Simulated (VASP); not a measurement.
# Rb (I4/mmm) in VASP: single point with LDA

Aim: the single point of Rb with LDA.

All numbers are computed with VASP 6.6.1; they aren't measurements. Logs are shortened: lines on timing, memory, paths and dates and some standing lists are left out, and cuts for length are marked.

## 1. The cell of the first run

Symmetry: I4/mmm, No. 139, tetragonal system. The conventional cell has a = 5.909 Å, b = 5.909 Å, c = 5.462 Å, α = 90.00°, β = 90.00°, γ = 90.00°.

## 2. Single point, LDA

Contents of INCAR:

```
SYSTEM = Rb
ALGO = Normal ; EDIFF = 1E-6
ENCUT = 500 ; GGA_COMPAT = .FALSE.
ISIF = 2 ; ISMEAR = 0
LASPH = .TRUE. ; LCHARG = .TRUE.
LELF = .TRUE. ; LREAL = .FALSE.
LVHAR = .TRUE. ; LWAVE = .FALSE.
NBANDS = 10 ; NELM = 120
PREC = Accurate ; SIGMA = 0.15
```

Contents of KPOINTS:

```
k-points
0
G
  14 14 14
  0 0 0
```

Contents of POSCAR:

```
Rb
1.0
   -2.9545118615      2.9545118615      2.7308451955
    2.9545118615     -2.9545118615      2.7308451955
    2.9545118615      2.9545118615     -2.7308451955
Rb
1
Direct
    0.0000000000      0.0000000000      0.0000000000
```

Potentials or basis: VASP PAW LDA potentials, release 64 (Rb_sv).

Command:

```bash
cat potpaw_LDA.64/Rb_sv/POTCAR > POTCAR
mpirun -np 1 vasp_std > vasp.out
```

OUTCAR:

```text
SYSTEM = Rb
   EDIFF = 1E-6
   ENCUT = 500
   ISIF = 2
   ISMEAR = 0
   LASPH = .TRUE.
   LREAL = .FALSE.
   NELM = 120
   PREC = Accurate

 ion  position               nearest neighbor table
   1  0.000  0.000  0.000-

  LATTYP: Found a body centered tetragonal cell.
 ALAT       =     5.9090237230
 C/A-ratio  =     0.9242965754

  Lattice vectors:

 A1 = (  -2.9545118615,   2.9545118615,   2.7308451955)
 A2 = (   2.9545118615,  -2.9545118615,   2.7308451955)
 A3 = (   2.9545118615,   2.9545118615,  -2.7308451955)

Analysis of symmetry for initial positions (statically):
=====================================================================
 Subroutine PRICEL returns:
 Original cell was already a primitive cell.

 Routine SETGRP: Setting up the symmetry group for a
 body centered tetragonal supercell.

 Subroutine GETGRP returns: Found 16 space group operations
 (whereof 16 operations were pure point group operations)
 out of a pool of 16 trial point group operations.

The static configuration has the point symmetry D_4h.

Analysis of symmetry for dynamics (positions and initial velocities):
=====================================================================
 Subroutine PRICEL returns:
 Original cell was already a primitive cell.

 Routine SETGRP: Setting up the symmetry group for a
 body centered tetragonal supercell.

 Subroutine GETGRP returns: Found 16 space group operations
 (whereof 16 operations were pure point group operations)
 out of a pool of 16 trial point group operations.

The dynamic configuration has the point symmetry D_4h.

 Subroutine INISYM returns: Found 16 space group operations
 (whereof 16 operations are pure point group operations),
 and found     1 'primitive' translations

----------------------------------------------------------------------------------------

                                     Primitive cell

  volume of cell :      95.3517

  direct lattice vectors                    reciprocal lattice vectors
    -2.954511861  2.954511861  2.730845196     0.000000000  0.169232693  0.183093498
     2.954511861 -2.954511861  2.730845196     0.169232693  0.000000000  0.183093498
     2.954511861  2.954511861 -2.730845196     0.169232693  0.169232693  0.000000000

  length of vectors
     4.991572514  4.991572514  4.991572514     0.249324956  0.249324956  0.239331170

  position of ions in fractional coordinates (direct lattice)
     0.000000000  0.000000000  0.000000000

  ion indices of the primitive-cell ions
   primitive index   ion index
                 1           1

----------------------------------------------------------------------------------------

 KPOINTS: k-points

Automatic generation of k-mesh.
 Grid dimensions read from file:
 generate k-points for:   14   14   14

 Generating k-lattice:

  Cartesian coordinates                     Fractional coordinates (reciprocal lattice)
     0.000000000  0.012088050  0.013078107     0.071428571  0.000000000  0.000000000
     0.012088050  0.000000000  0.013078107     0.000000000  0.071428571  0.000000000
     0.012088050  0.012088050  0.000000000     0.000000000  0.000000000  0.071428571

  Length of vectors
     0.017808925  0.017808925  0.017095084

  Shift w.r.t. Gamma in fractional coordinates (k-lattice)
     0.000000000  0.000000000  0.000000000

 Subroutine IBZKPT returns following result:
 ===========================================

 Found    244 irreducible k-points:

 Following reciprocal coordinates:
            Coordinates               Weight
  0.000000  0.000000  0.000000      1.000000
  0.071429 -0.000000  0.000000      8.000000
  0.142857 -0.000000  0.000000      8.000000
  0.214286 -0.000000  0.000000      8.000000
  0.285714  0.000000  0.000000      8.000000
  0.357143 -0.000000  0.000000      8.000000
[... 16 lines left out ...]
  0.214286  0.142857  0.000000     16.000000
  0.285714  0.142857  0.000000     16.000000
 [... further k-points ...]
   k-points           NKPTS =    244   k-points in BZ     NKDIM =    244   number of bands    NBANDS=     10
   number of dos      NEDOS =    301   number of ions     NIONS =      1
   total plane-waves  NPLWV =  46656
   dimension x,y,z NGX =    36 NGY =   36 NGZ =   36
   dimension x,y,z NGXF=    72 NGYF=   72 NGZF=   72
   ions per type =               1
   NGX,Y,Z   is equivalent  to a cutoff of  11.99, 11.99, 11.99 a.u.
   NGXF,Y,Z  is equivalent  to a cutoff of  23.98, 23.98, 23.98 a.u.
 SYSTEM =  Rb
   PREC   = accura    normal or accurate (medium, high low for compatibility)
   ISTART =      0    job   : 0-new  1-cont  2-samecut
   ICHARG =      2    charge: 1-file 2-atom 10-const
   ISPIN  =      1    spin polarized calculation?
   LNONCOLLINEAR =      F non collinear calculations
   LSORBIT =      F    spin-orbit coupling
   LASPH  =      T    aspherical Exc in radial PAW
   ENCUT  =  500.0 eV  36.75 Ry    6.06 a.u.   9.10  9.10  9.10*2*pi/ulx,y,z
   NELM   =    120;   NELMIN=  2; NELMDL= -5     # of ELM steps
   EDIFF  = 0.1E-05   stopping-criterion for ELM
   LREAL  =      F    real-space projection
   EDIFFG = 0.1E-04   stopping-criterion for IOM
   NSW    =      0    number of steps for IOM
   IBRION =     -1    ionic relax: 0-MD 1-quasi-New 2-CG
   NFREE  =      0    steps in history (QN), initial steepest desc. (CG)
   ISIF   =      2    stress and relaxation
   ISYM   =      2    0-nonsym 1-usesym 2-fastsym
   POTIM  = 0.5000    time-step for ionic-motion
   TEBEG  =    0.0;   TEEND  =   0.0 temperature during run
   PSTRESS=    0.0 pullay stress
   NELECT =       9.0000    total number of electrons
   NUPDOWN=      -1.0000    fix difference up-down
   EMIN   =  10.00;   EMAX   =-10.00  energy-range for DOS
   EFERMI =   0.00;   METHOD = LEGACY
   ISMEAR =     0;   SIGMA  =   0.15  broadening in eV -4-tet -1-fermi 0-gaus
   EFERMI_NEDOS =   21; number of points for ismear=-14 and -15
   IALGO  =     38    algorithm
   IMIX   =      4    mixing-type and parameters
     AMIX     =   0.40;   BMIX     =  1.00
     AMIX_MAG =   1.60;   BMIX_MAG =  1.00
  volume/ion in A,a.u.               =      95.35       643.47
  Fermi-wavevector in a.u.,A,eV,Ry     =   0.745383  1.408570  7.559340  0.555596
  Thomas-Fermi vector in A             =   1.840957
   LORBIT       =      0    0 simple, 1 ext, 2 COOP (PROOUT), +10 PAW based schemes
   GGA     = CA    functional components
   LHFCALC =     F    Hartree Fock is set to
   AEXX    =    0.0000 exact exchange contribution
   IVDW    =     0    specifies the selected vdW correction
   LEPSILON=     F    determine dielectric tensor
   LRPA    =     F    only Hartree local field effects (RPA)
 non-spin polarized calculation
 Gauss-broadening in eV      SIGMA  =   0.15
  energy-cutoff  :      500.00
  volume of cell :       95.35
 maximum number of plane-waves:      2446
   NGX = 19   NGY = 19   NGZ = 19

 number of electron       9.0000000 magnetization

 Free energy of the ion-electron system (eV)
  ---------------------------------------------------
  ext. energy  EPLUGINS =         0.00000000
  ---------------------------------------------------
  free energy    TOTEN  =        -1.03217016 eV

  energy without entropy =       -1.02157221  energy(sigma->0) =       -1.02687118

 E-fermi :  -0.3060     XC(G=0):  -5.5594

 val. band max:       -0.3273299826   @ k =  -0.2857  -0.2857   0.2143
 cond. band min:      -0.3049940742   @ k =  -0.4286   0.4286   0.1429
 fundamental gap:      0.0223359084
 Fermi energy:        -0.3060190739

 k-point     1 :       0.0000    0.0000    0.0000
  band No.  band energies     occupation
      1     -29.1302      2.00000
      2     -13.2349      2.00000
      3     -13.2349      2.00000
      4     -13.2338      2.00000
      5      -2.2242      2.00000
      6       2.9863      0.00000
      7       3.3815      0.00000
      8       3.3815      0.00000
      9       3.8935      0.00000
     10       4.4340      0.00000

 k-point     2 :       0.0714   -0.0000    0.0000
  band No.  band energies     occupation
      1     -29.1300      2.00000
      2     -13.2387      2.00000
      3     -13.2364      2.00000
      4     -13.2345      2.00000
      5      -2.1641      2.00000
      6       2.9692      0.00000
      7       3.2896      0.00000
      8       3.3607      0.00000
      9       3.8665      0.00000
     10       4.3146      0.00000

 k-point     3 :       0.1429   -0.0000    0.0000
  band No.  band energies     occupation
      1     -29.1295      2.00000
      2     -13.2504      2.00000
      3     -13.2405      2.00000
      4     -13.2350      2.00000
      5      -1.9864      2.00000
      6       2.8444      0.00000
      7       2.9522      0.00000
      8       3.4239      0.00000
      9       3.8800      0.00000
     10       4.1693      0.00000

 k-point     4 :       0.2143   -0.0000    0.0000
  band No.  band energies     occupation
      1     -29.1288      2.00000
      2     -13.2674      2.00000
      3     -13.2464      2.00000
      4     -13.2356      2.00000
      5      -1.6989      2.00000
      6       2.4578      0.00000
      7       2.6277      0.00000
      8       3.6403      0.00000
      9       3.9748      0.00000
     10       4.1087      0.00000
[... 222 lines left out ...]
 k-point    22 :       0.1429    0.1429    0.0000
  band No.  band energies     occupation
      1     -29.1284      2.00000
      2     -13.2761      2.00000
      3     -13.2461      2.00000
      4     -13.2407      2.00000
      5      -1.5130      2.00000
      6       2.3335      0.00000
      7       2.4156      0.00000
      8       3.6572      0.00000
      9       3.8377      0.00000
     10       4.3536      0.00000

 k-point    23 :       0.2143    0.1429    0.0000
  band No.  band energies     occupation
      1     -29.1277      2.00000
      2     -13.2907      2.00000
      3     -13.2533      2.00000
      4     -13.2422      2.00000
      5      -1.1284      2.00000
      6       1.8892      0.00000
      7       2.1903      0.00000
      8       3.7869      0.00000
      9       3.8932      0.00000
     10       4.5904      0.00000

 k-point    24 :       0.2857    0.1429    0.0000
  band No.  band energies     occupation
      1     -29.1271      2.00000
      2     -13.3028      2.00000
      3     -13.2609      2.00000
      4     -13.2427      2.00000
      5      -0.6693      1.99939
      6       1.4135      0.00000
      7       2.0220      0.00000
      8       3.7064      0.00000
      9       4.0947      0.00000
     10       4.7614      0.00000

 [... further k-points ...]

------------------------ aborting loop because EDIFF is reached ----------------------------------------

  FORCE on cell =-STRESS in cart. coord.  units (eV):
  Direction    XX          YY          ZZ          XY          YZ          ZX
  --------------------------------------------------------------------------------------
  -------------------------------------------------------------------------------------
  Total       -0.3020685     -0.3020685     -0.2853888      0.0000000     -0.0000000      0.0000000
  in kB       -5.0756005     -5.0756005     -4.7953347      0.0000000     -0.0000000      0.0000000
  external PRESSURE =      -4.9821786 kB  Pullay stress =       0.0000000 kB

 VOLUME and BASIS-vectors are now :
 -----------------------------------------------------------------------------
  energy-cutoff  :      500.00
  volume of cell :       95.35
      direct lattice vectors                 reciprocal lattice vectors
    -2.954511861  2.954511861  2.730845196     0.000000000  0.169232693  0.183093498
     2.954511861 -2.954511861  2.730845196     0.169232693  0.000000000  0.183093498
     2.954511861  2.954511861 -2.730845196     0.169232693  0.169232693  0.000000000

 POSITION                                       TOTAL-FORCE (eV/Angst)
 -----------------------------------------------------------------------------------
      0.00000      0.00000      0.00000        -0.000000     -0.000000      0.000000
 -----------------------------------------------------------------------------------
    total drift:                               -0.000000      0.000000      0.000000

  FREE ENERGIE OF THE ION-ELECTRON SYSTEM (eV)
  ---------------------------------------------------
  free  energy   TOTEN  =        -1.0321701606 eV

  energy  without entropy=       -1.0215722079  energy(sigma->0) =       -1.02687118
```

Run time: 2.7 min. Hardware: 1 thread of Intel Xeon 8481C, shared host; peak memory 0.32 GiB.

Results:

```
Free energy            : -1.0322 eV
Pressure               : -0.5 GPa
Band gap on the k mesh : zero (an odd number of electrons rules out a gap without spin polarisation)
```

The gap in the log of VASP goes by the Fermi energy; the results here count the filled bands.